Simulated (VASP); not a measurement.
Set up this calculation in VASP 6.6.1, as the native input.

* Task: single point
* Functional: PBE
* Potentials or basis: VASP PAW PBE potentials, release 64 (Cr_pv)
* Cutoff: 400 eV
* k mesh: 20 × 20 × 20
* Occupations: gaussian, width 0.1 eV
* Spin: no spin polarisation
* Dipole correction: no
* k mesh for the DOS: 30 × 30 × 30
* Occupations for the DOS: tetrahedron
* Further INCAR settings: ALGO = Normal; EDIFF = 1e-06; NBANDS = 12

The system is Cr.

```
Cr
1.0
    -1.42392    1.42392    1.42392
     1.42392   -1.42392    1.42392
     1.42392    1.42392   -1.42392
Cr
1
Direct
  0.00000 0.00000 0.00000
```

The input as run:

POSCAR

```
Cr
1.0
   -1.4239150086      1.4239150086      1.4239150086
    1.4239150086     -1.4239150086      1.4239150086
    1.4239150086      1.4239150086     -1.4239150086
Cr
1
Direct
    0.0000000000      0.0000000000      0.0000000000
```

INCAR.step1

```
SYSTEM = Cr
ALGO = Normal ; EDIFF = 1E-6
ENCUT = 400 ; GGA = PE
GGA_COMPAT = .FALSE. ; ISIF = 2
ISMEAR = 0 ; LASPH = .TRUE.
LCHARG = .TRUE. ; LMAXMIX = 4
LORBIT = 11 ; LREAL = .FALSE.
LWAVE = .FALSE. ; NBANDS = 12
NEDOS = 2001 ; NELM = 120
PREC = Accurate ; SIGMA = 0.1
```

KPOINTS.step1

```
k-points
0
G
  20 20 20
  0 0 0
```

INCAR.step2

```
SYSTEM = Cr
ALGO = Normal ; EDIFF = 1E-6
ENCUT = 400 ; GGA = PE
GGA_COMPAT = .FALSE. ; ICHARG = 11
ISIF = 2 ; ISMEAR = -5
LASPH = .TRUE. ; LCHARG = .FALSE.
LMAXMIX = 4 ; LORBIT = 10
LREAL = .FALSE. ; LWAVE = .FALSE.
NBANDS = 12 ; NEDOS = 1001
NELM = 120 ; PREC = Accurate
SIGMA = 0.1
```

KPOINTS.step2

```
k-points
0
G
  30 30 30
  0 0 0
```

Potentials or basis: VASP PAW PBE potentials, release 64 (Cr_pv).

The run is started by

```console
$ cat potpaw_PBE.64/Cr_pv/POTCAR > POTCAR
$ cp INCAR.step1 INCAR
$ cp KPOINTS.step1 KPOINTS
$ mpirun -np 1 vasp_std > vasp.out
$ cp INCAR.step2 INCAR
$ cp KPOINTS.step2 KPOINTS
$ mpirun -np 1 vasp_std > vasp.out
```

Results of the run:

The valence electrons inside the program's atomic spheres are Cr 11.06.

Caveat: the run has no spin polarisation.

Wall time 60 s on 1 thread of Intel Xeon 8481C, on a shared host, peak memory 0.24 GiB.
